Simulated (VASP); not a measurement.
# In2O (P-3m1) in VASP: further runs, part 2 of 2

VASP 6.6.1. Earlier steps stand in the parts before.

## Step 3: Single point, LDA

This run uses another cell than the first one, of 19.48 Å³/atom.

Input file INCAR:

```
  PREC = Accurate
  ENCUT = 600
  EDIFF = 1E-6
  ISMEAR = 0
  SIGMA = 0.1
  LREAL = False
  LASPH = True
  NELM = 120
  ALGO = Normal
  ISIF = 2
  LWAVE = False
  LCHARG = False
  NBANDS = 41
  GGA_COMPAT = False
```

Input file KPOINTS:

```
regular mesh
0
Gamma
  12 12 4
```

Input file POSCAR:

```
In2O
1.0
    3.3065316382      0.0000000000      0.0000000000
   -1.6532658191      2.8635403971      0.0000000000
    0.0000000000      0.0000000000     12.3451237547
In O
4 2
Direct
    0.0000000000      0.0000000000      0.3823844481
    0.0000000000      0.0000000000      0.6176155519
    0.6666666667      0.3333333333      0.1138468356
    0.3333333333      0.6666666667      0.8861531644
    0.6666666667      0.3333333333      0.3018413547
    0.3333333333      0.6666666667      0.6981586453
```

Potentials or basis: VASP PAW LDA potentials, release 64 (In_d, O).

Command:

```bash
cat potpaw_LDA.64/In_d/POTCAR potpaw_LDA.64/O/POTCAR > POTCAR
mpirun -np 1 vasp_std > vasp.out
```

OUTCAR:

```text
PREC = Accurate
   ENCUT = 600
   EDIFF = 1E-6
   ISMEAR = 0
   LREAL = False
   LASPH = True
   NELM = 120
   ISIF = 2

 ion  position               nearest neighbor table
   1  0.000  0.000  0.382-   5 2.15   5 2.15   5 2.15   2 2.90   3 3.83   3 3.83   3 3.83
   2  0.000  0.000  0.618-   6 2.15   6 2.15   6 2.15   1 2.90   4 3.83   4 3.83   4 3.83
   3  0.667  0.333  0.114-   5 2.32   4 3.40   4 3.40   4 3.40   1 3.83   1 3.83   1 3.83
   4  0.333  0.667  0.886-   6 2.32   3 3.40   3 3.40   3 3.40   2 3.83   2 3.83   2 3.83
   5  0.667  0.333  0.302-   1 2.15   1 2.15   1 2.15   3 2.32
   6  0.333  0.667  0.698-   2 2.15   2 2.15   2 2.15   4 2.32

  LATTYP: Found a hexagonal cell.
 ALAT       =     3.3065316382
 C/A-ratio  =     3.7335568219

  Lattice vectors:

 A1 = (   3.3065316382,   0.0000000000,   0.0000000000)
 A2 = (  -1.6532658191,   2.8635403971,   0.0000000000)
 A3 = (   0.0000000000,   0.0000000000,  12.3451237547)

Analysis of symmetry for initial positions (statically):
=====================================================================
 Subroutine PRICEL returns:
 Original cell was already a primitive cell.

 Routine SETGRP: Setting up the symmetry group for a
 hexagonal supercell.

 Subroutine GETGRP returns: Found 12 space group operations
 (whereof 12 operations were pure point group operations)
 out of a pool of 24 trial point group operations.

The static configuration has the point symmetry D_3d.

Analysis of symmetry for dynamics (positions and initial velocities):
=====================================================================
 Subroutine PRICEL returns:
 Original cell was already a primitive cell.

 Routine SETGRP: Setting up the symmetry group for a
 hexagonal supercell.

 Subroutine GETGRP returns: Found 12 space group operations
 (whereof 12 operations were pure point group operations)
 out of a pool of 24 trial point group operations.

[... 130 lines left out ...]
  Fermi-wavevector in a.u.,A,eV,Ry     =   1.339299  2.530909 24.405081  1.793723
  Thomas-Fermi vector in A             =   2.467702
   LORBIT       =      0    0 simple, 1 ext, 2 COOP (PROOUT), +10 PAW based schemes
   GGA     = CA    functional components
   LHFCALC =     F    Hartree Fock is set to
   AEXX    =    0.0000 exact exchange contribution
   IVDW    =     0    specifies the selected vdW correction
   LEPSILON=     F    determine dielectric tensor
   LRPA    =     F    only Hartree local field effects (RPA)
 non-spin polarized calculation
 Gauss-broadening in eV      SIGMA  =   0.10
  energy-cutoff  :      600.00
  volume of cell :      116.89
 maximum number of plane-waves:      3955
 NGX is ok and might be reduce to    28

 number of electron      63.9999999 magnetization

 Free energy of the ion-electron system (eV)
  ---------------------------------------------------
  ext. energy  EPLUGINS =         0.00000000
  ---------------------------------------------------
  free energy    TOTEN  =       -29.00836387 eV

  energy without entropy =      -28.99958603  energy(sigma->0) =      -29.00397495

 E-fermi :   7.4312     XC(G=0): -10.7281

 val. band max:        7.3977864595   @ k =   0.2500   0.0833   0.2500
 cond. band min:       7.4492218733   @ k =   0.0833   0.0000   0.0000
 fundamental gap:      0.0514354138
 Fermi energy:         7.4311697191

 k-point     1 :       0.0000    0.0000    0.0000
  band No.  band energies     occupation
      1     -12.5020      2.00000
      2     -12.4889      2.00000
      3      -8.0416      2.00000
      4      -7.9563      2.00000
      5      -7.9563      2.00000
      6      -7.9462      2.00000
[... 1045 lines left out ...]
     40      14.8838      0.00000
     41      14.8962      0.00000

 [... further k-points ...]

------------------------ aborting loop because EDIFF is reached ----------------------------------------

  FORCE on cell =-STRESS in cart. coord.  units (eV):
  Direction    XX          YY          ZZ          XY          YZ          ZX
  --------------------------------------------------------------------------------------
  -------------------------------------------------------------------------------------
  Total        0.1829998      0.1829998      0.1404010     -0.0000000      0.0000000      0.0000000
  in kB        2.5083587      2.5083587      1.9244619     -0.0000000      0.0000000      0.0000000
  external PRESSURE =       2.3137265 kB  Pullay stress =       0.0000000 kB

 VOLUME and BASIS-vectors are now :
 -----------------------------------------------------------------------------
  energy-cutoff  :      600.00
  volume of cell :      116.89
      direct lattice vectors                 reciprocal lattice vectors
     3.306531638  0.000000000  0.000000000     0.302431705  0.174609026  0.000000000
    -1.653265819  2.863540397  0.000000000     0.000000000  0.349218052  0.000000000
     0.000000000  0.000000000 12.345123755     0.000000000  0.000000000  0.081003643

 POSITION                                       TOTAL-FORCE (eV/Angst)
 -----------------------------------------------------------------------------------
      0.00000      0.00000      4.72058         0.000000      0.000000      0.042526
      0.00000      0.00000      7.62454         0.000000     -0.000000     -0.042526
      1.65327      0.95451      1.40545         0.000000      0.000000     -0.009995
     -0.00000      1.90903     10.93967         0.000000     -0.000000      0.009995
      1.65327      0.95451      3.72627        -0.000000      0.000000     -0.042185
     -0.00000      1.90903      8.61885        -0.000000      0.000000      0.042185
 -----------------------------------------------------------------------------------
    total drift:                               -0.000000      0.000000      0.000000

  FREE ENERGIE OF THE ION-ELECTRON SYSTEM (eV)
  ---------------------------------------------------
  free  energy   TOTEN  =       -29.0083638714 eV

  energy  without entropy=      -28.9995860270  energy(sigma->0) =      -29.00397495
```

OSZICAR:

```text
N       E                     dE             d eps       ncg     rms          rms(c)
DAV:   1     0.780392158636E+03    0.78039E+03   -0.33000E+04  5674   0.241E+03
DAV:   2     0.101721433901E+03   -0.67867E+03   -0.65021E+03  5722   0.580E+02
DAV:   3    -0.235694106298E+02   -0.12529E+03   -0.12015E+03  6723   0.238E+02
DAV:   4    -0.325467587011E+02   -0.89773E+01   -0.88376E+01  7142   0.661E+01
DAV:   5    -0.328115524537E+02   -0.26479E+00   -0.26448E+00  7035   0.109E+01    0.144E+01
DAV:   6    -0.292836854448E+02    0.35279E+01   -0.15317E+01  8675   0.363E+01    0.132E+01
DAV:   7    -0.290831342384E+02    0.20055E+00   -0.25518E+00  7420   0.122E+01    0.385E+00
DAV:   8    -0.290354996507E+02    0.47635E-01   -0.60810E-01  8201   0.500E+00    0.144E+00
DAV:   9    -0.290120969304E+02    0.23403E-01   -0.51126E-02  8908   0.315E+00    0.653E-01
DAV:  10    -0.290087612262E+02    0.33357E-02   -0.11886E-02  8359   0.104E+00    0.281E-01
DAV:  11    -0.290084395502E+02    0.32168E-03   -0.53191E-03  8860   0.520E-01    0.128E-01
DAV:  12    -0.290083997609E+02    0.39789E-04   -0.11239E-03  8230   0.281E-01    0.430E-02
DAV:  13    -0.290083622588E+02    0.37502E-04   -0.13537E-04  8667   0.112E-01    0.169E-02
DAV:  14    -0.290083637590E+02   -0.15003E-05   -0.23055E-05  7518   0.430E-02    0.754E-03
DAV:  15    -0.290083638714E+02   -0.11233E-06   -0.15360E-06  4875   0.892E-03
   1 F= -.29008364E+02 E0= -.29003975E+02  d E =-.877784E-02
```

stdout:

```text
POSCAR found type information on POSCAR InO
 POSCAR found :  2 types and       6 ions
 scaLAPACK will be used
 LDA part: xc-table for (Slater(with rela. corr.)+CA(PZ))
 , standard interpolation
 POSCAR, INCAR and KPOINTS ok, starting setup
 FFT: planning ... GRIDC
 FFT: planning ... GRID_SOFT
 FFT: planning ... GRID
 WAVECAR not read
 entering main loop
```

Wall time 6.2 min (1 thread of Intel Xeon Platinum 8375C at 2.90GHz (Ice Lake), shared host); peak memory 0.42 GiB.

What came out:

| Property | Result |
| --- | --- |
| Free energy | -29.0084 eV |
| Pressure | 0.2 GPa |
| Largest force | 0.043 eV/Å |
| Band gap on the k mesh | zero (bands 32 and 33 overlap by 1.49 eV) |

Forces on the atoms (eV/Å):
```
In   0.000  0.000  0.043
In   0.000  0.000 -0.043
In   0.000  0.000 -0.010
In   0.000  0.000  0.010
O    0.000  0.000 -0.042
O    0.000  0.000  0.042
```

Caveat: spin-orbit coupling is left out, which moves the levels of the heavy elements.

The gap in the log of VASP goes by the Fermi energy; the results here count the filled bands.